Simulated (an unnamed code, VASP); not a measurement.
Two plane-wave programs on OsClF

INCAR

```
SYSTEM = OsClF
  PREC = Accurate
  ENCUT = 520
  EDIFF = 1E-6
  ISMEAR = 0
  SIGMA = 0.01
  LREAL = .FALSE.
  LASPH = .TRUE.
  NELM = 100
  ALGO = Normal
  ISIF = 2
  LWAVE = .FALSE.
  LCHARG = .FALSE.
  LDIPOL = .TRUE.
  IDIPOL = 3
  DIPOL = 0.5 0.5 0.310
  GGA = CA
  NBANDS = 18
```

File KPOINTS:

```
Automatic mesh
0
G
  12 12 1
  0 0 0
```

File POSCAR:

```
OsClF
1.0
    3.4752908351      0.0000000000      0.0000000000
   -1.7376454175      3.0096901487      0.0000000000
    0.0000000000      0.0000000000     29.0149698496
Os F Cl
1 1 1
Direct
    0.0000000000      0.0000000000      0.3107374200
    0.3333333333      0.6666666667      0.3458190627
    0.6666666667      0.3333333333      0.2739976465
```

Input for the unnamed code:

```yaml
crystal:
  lattice:
    - [3.4752908351, 0.0, 0.0]
    - [-1.7376454175, 3.0096901487, 0.0]
    - [0.0, 0.0, 29.0149698496]
  atoms:
    - { symbol: Os, position: [0.0, 0.0, 0.31073742] }
    - { symbol: F, position: [0.3333333333, 0.6666666667, 0.3458190627] }
    - { symbol: Cl, position: [0.6666666667, 0.3333333333, 0.2739976465] }
  periodic: [true, true, false]
kpoints:
  mp_grid: { grid: [12, 12, 1] }
  band_path:
    path:
      - [0.0, 0.0, 0.0]
      - [0.5, 0.0, 0.0]
      - [0.3333333333, 0.3333333333, 0.0]
      - [0.0833333333, 0.0833333333, 0.0]
      - [0.2333333333, 0.2333333333, 0.0]
      - [0.2, 0.2, 0.0]
    npoints: 1
hamiltonian:
  xc: lda
scf:
  occupations: { method: fixed }
  n_extra_bands: 4
output:
  forces: true
  stress: true
  eigenvalues: true
```

Alike in both runs: task single point; functional LDA; k mesh 12 × 12 × 1; no spin polarisation.

```csv
,VASP,unnamed code
version,VASP 6.6.1,unnamed code
potentials or method,"VASP PAW LDA potentials, release 64 (Os, F, Cl)","plane waves, PAW"
plane-wave cutoff (eV),520,420
occupations,"gaussian, width 0.01 eV",fixed
valence electrons in the cell,22,30
```

|  | VASP | unnamed code | unnamed code less VASP |
| --- | --- | --- | --- |
| gap on the k mesh at the Fermi level (eV) | 1.26 | 1.28 | +0.022 |
| rms of the force components (eV/Å) | 0.307 | 0.398 | +0.0908 |

LDA's correlation is that of Perdew and Zunger in VASP and of Perdew and Wang (1992) in the unnamed code. Atom by atom the forces differ by 0.091 eV/Å (rms over components). VASP's potentials hold 22 valence electrons a cell and the unnamed code's 30, so a difference there can come from the potentials and not from the codes.

Neither program's run includes spin-orbit coupling.
